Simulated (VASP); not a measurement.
A run of VASP 6.6.1 is set up as follows.

The input INCAR:

```
SYSTEM = Cr
  ALGO = Normal
  EDIFF = 1E-7
  ENCUT = 520
  GGA = RP
  ISIF = 2
  ISMEAR = -1
  LASPH = .TRUE.
  LCHARG = .FALSE.
  LREAL = .FALSE.
  LWAVE = .FALSE.
  NBANDS = 25
  NELM = 80
  PREC = Accurate
  SIGMA = 0.1
```

KPOINTS

```
k-points
0
G
  11 11 18
  0 0 0
```

File POSCAR:

```
Cr
1.0
    4.2620874708      0.0000000000      0.0000000000
   -2.1310437354      3.6910760229      0.0000000000
    0.0000000000      0.0000000000      2.3093744464
Cr
3
Direct
    1.0000000000      0.0000000000      0.0000000000
    0.3333333333      0.6666666667      0.5000000000
    0.6666666667      0.3333333333      0.5000000000
```

Potentials or basis: VASP PAW PBE potentials, release 64 (Cr_pv).

Launch:

```sh
$ cat potpaw_PBE.64/Cr_pv/POTCAR > POTCAR
$ mpirun -np 1 vasp_std > vasp.out
```

Problem. Estimate the band gap on the k mesh.

Solution. Zero (band 18 reaches 10.73 eV, above the bottom of band 19 at 10.07 eV).

Problem. Predict the pressure.

Solution. -0.2 GPa.

Stress tensor (GPa, compression positive):
```
-0.31  0.00  0.00
 0.00 -0.31  0.00
 0.00  0.00 -0.05
```

Caveat: the PAW data sets were made with another functional, which shifts forces and pressure a little; the run has no spin polarisation. Spin polarisation is off, so any magnetic state and its effect on volume and gap are missing.

Timing: the RPBE single point behind this (3 atoms in its input) needed 66 s on one MPI rank of Intel Xeon 6975P-C (Granite Rapids). The host was shared with other jobs.
